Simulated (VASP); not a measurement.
A run of VASP 6.6.1:

INCAR

```
SYSTEM = CsBr
PREC = Accurate
ENCUT = 500
EDIFF = 1E-6
ISMEAR = 0
SIGMA = 0.01
LREAL = .FALSE.
LASPH = .TRUE.
NELM = 120
ALGO = Normal
ISIF = 2
LWAVE = .FALSE.
LCHARG = .FALSE.
GGA = PS
NBANDS = 15
GGA_COMPAT = .FALSE.
```

The input KPOINTS:

```
regular mesh
0
G
  4 4 4
  0 0 0
```

POSCAR

```
CsBr
1.0
    4.5003000000      0.0000000000      0.0000000000
    0.0000000000      4.5003000000      0.0000000000
    0.0000000000      0.0000000000      4.2860000000
Cs Br
1 1
Direct
    0.0000000000      0.0000000000      0.0000000000
    0.5000000000      0.5000000000      0.5000000000
```

Potentials or basis: VASP PAW PBE potentials, release 64 (Cs_sv, Br).

Run with:

```bash
$ cat potpaw_PBE.64/Cs_sv/POTCAR potpaw_PBE.64/Br/POTCAR > POTCAR
$ mpirun -np 1 vasp_std > vasp.out
```

Hardware: 1 thread of Intel(R) Xeon(R) 6975P-C (Granite Rapids) (shared host).

Problem. Estimate the wall time of this run.

Solution. It took 8.1 s on 1 thread of Intel(R) Xeon(R) 6975P-C (Granite Rapids) (shared host), peak memory 0.19 GiB. Counts: scf iterations 12, k points 18.
